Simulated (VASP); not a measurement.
A run of VASP 6.6.1:

The input INCAR:

```
PREC = Accurate
ENCUT = 520
EDIFF = 1E-7
ISMEAR = 0
SIGMA = 0.02
LREAL = F
LASPH = T
NELM = 120
ALGO = Normal
ISIF = 2
LWAVE = F
LCHARG = F
GGA = PS
IBRION = 2
NSW = 60
EDIFFG = -0.002
GGA_COMPAT = F
NELMIN = 4
```

The input KPOINTS:

```
Automatic mesh
0
Gamma
  6 6 6
```

POSCAR

```
MgS
1.0
    0.0000000000      2.6171221401      2.5776012219
    2.6171221401      0.0000000000      2.5776012219
    2.6171221401      2.6171221401      0.0000000000
Mg S
1 1
Direct
    0.0000000000      0.0000000000      0.0000000000
    0.5000000000      0.5000000000      0.5000000000
```

Potentials or basis: VASP PAW PBE potentials, release 64 (Mg, S).

The run is started by

```sh
$ cat potpaw_PBE.64/Mg/POTCAR potpaw_PBE.64/S/POTCAR > POTCAR
$ mpirun -np 1 vasp_std > vasp.out
```

Hardware: 1 thread of Intel(R) Xeon(R) Processor (Emerald Rapids), with other jobs on the host.

Task: Estimate the wall time of this run.

Result: Wall time 14 s on 1 thread of Intel(R) Xeon(R) Processor (Emerald Rapids) (shared host), peak memory 0.15 GiB. Counts: scf iterations 13, k points 30, ion steps 1.
